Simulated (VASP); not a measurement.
## I: single point with PBEsol

I:

```
CELL_PARAMETERS angstrom
3.08660 -2.04219 0.00000
3.08660 2.04219 0.00000
0.00000 0.00000 9.12033
ATOMIC_POSITIONS crystal
I 0.70387 0.29613 0.37592
I 0.20387 0.79613 0.12408
I 0.29613 0.70387 0.62408
I 0.79613 0.20387 0.87592
```

```
Program                : VASP 6.6.1
Task                   : single point
Functional             : PBEsol
Potentials or basis    : VASP PAW PBE potentials, release 64 (I)
Cutoff                 : 520 eV
k mesh                 : 7 × 7 × 3
Occupations            : fermi-dirac, width 0.05 eV
Spin                   : no spin polarisation
Dipole correction      : no
Further INCAR settings : ALGO = Normal; EDIFF = 1e-06; NBANDS = 22
```

```json
{"Pressure": "10.0 GPa", "Band gap on the k mesh": "0.10 eV (least direct gap 0.79 eV)"}
```

Levels at points of the mesh, in eV from the valence-band top:
| k point | band 11 | band 12 | band 13 | band 14 | band 15 | band 16 | band 17 | band 18 |
| --- | --- | --- | --- | --- | --- | --- | --- | --- |
| (0.00, 0.00, 0.00) | -0.64 | -0.45 | -0.26 | -0.18 | 1.46 | 2.18 | 3.39 | 5.62 |

Run time: 110 s on 1 thread of AMD EPYC 7571 (shared host), peak memory 0.21 GiB.

Caveat: the cell stands under pressure; the PAW data sets were made with another functional, which shifts forces and pressure a little; spin-orbit coupling is left out, which moves the levels of the heavy elements. A k mesh can miss the band edges.
